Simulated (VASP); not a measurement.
A run of VASP 6.6.1:

INCAR

```
ALGO = Normal
EDIFF = 1E-7
EDIFFG = -0.04
ENCUT = 500
GGA = PE
GGA_COMPAT = False
IBRION = 2
ISIF = 3
ISMEAR = 0
LASPH = True
LCHARG = False
LREAL = False
LWAVE = False
NELM = 120
NELMIN = 4
NSW = 90
PREC = Accurate
SIGMA = 0.1
```

The input KPOINTS:

```
k-points
0
Gamma
  4 4 4
```

File POSCAR:

```
As3Ru
1.0
    4.4121663000      0.0000000000      0.0000000000
    0.0000000000      4.4121663000      0.0000000000
    0.0000000000      0.0000000000      4.4121663000
As Ru
3 1
Direct
    0.5000000000      0.5000000000      0.0000000000
    0.5000000000      0.0000000000      0.5000000000
    0.0000000000      0.5000000000      0.5000000000
    0.0000000000      0.0000000000      0.0000000000
```

Potentials or basis: VASP PAW PBE potentials, release 64 (As, Ru_pv).

Command:

```console
$ cat potpaw_PBE.64/As/POTCAR potpaw_PBE.64/Ru_pv/POTCAR > POTCAR
$ mpirun -np 1 vasp_std > vasp.out
```

Hardware: 1 thread of Intel Xeon 8481C (shared host).

Task: Estimate the wall time of this run.

Result: It took 35 s on 1 thread of Intel Xeon 8481C (shared host), peak memory 0.19 GiB. Counts: scf iterations 40, k points 10, ion steps 3.
